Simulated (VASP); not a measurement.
A run of VASP 6.6.1 is set up as follows.

Contents of INCAR:

```
SYSTEM = GaN
PREC = Accurate
ENCUT = 600
EDIFF = 1E-6
ISMEAR = -1
SIGMA = 0.01
LREAL = .False.
LASPH = .True.
NELM = 120
ALGO = Normal
ISIF = 2
LWAVE = .False.
LCHARG = .False.
GGA = PE
ISYM = 0
NBANDS = 26
GGA_COMPAT = .False.
```

File KPOINTS:

```
Automatic mesh
0
Gamma
  3 3 2
  0.25 0.25 0.25
```

File POSCAR:

```
GaN
1.0
    3.2186213459      0.0000000000      0.0000000000
   -1.6093106729      2.7874078507      0.0000000000
    0.0000000000      0.0000000000      5.2435339950
Ga N
2 2
Direct
    0.6666666667      0.3333333333      0.4991368700
    0.3333333333      0.6666666667      0.9991368700
    0.6666666667      0.3333333333      0.8758631300
    0.3333333333      0.6666666667      0.3758631300
```

Potentials or basis: VASP PAW PBE potentials, release 64 (Ga_d, N).

Command:

```console
$ cat potpaw_PBE.64/Ga_d/POTCAR potpaw_PBE.64/N/POTCAR > POTCAR
$ mpirun -np 1 vasp_std > vasp.out
```

Q: Predict the largest force.

A: 0.005 eV/Å.

Q: Predict the pressure.

A: -0.2 GPa.

Q: Estimate the band gap on the k mesh.

A: 3.51 eV.

Forces in eV/Å, atoms in the order of the input:
```
Ga   0.000  0.000 -0.005
Ga   0.000  0.000 -0.005
N    0.000  0.000  0.005
N    0.000  0.000  0.005
```

Caveat: a shifted mesh leaves out Γ, where band edges can lie. A k mesh can miss the band edges.

Timing: the PBE single point behind this (4 atoms in its input) took 3.2 min on one MPI rank of Intel Xeon 8481C. The host was shared with other jobs, which can slow a run.
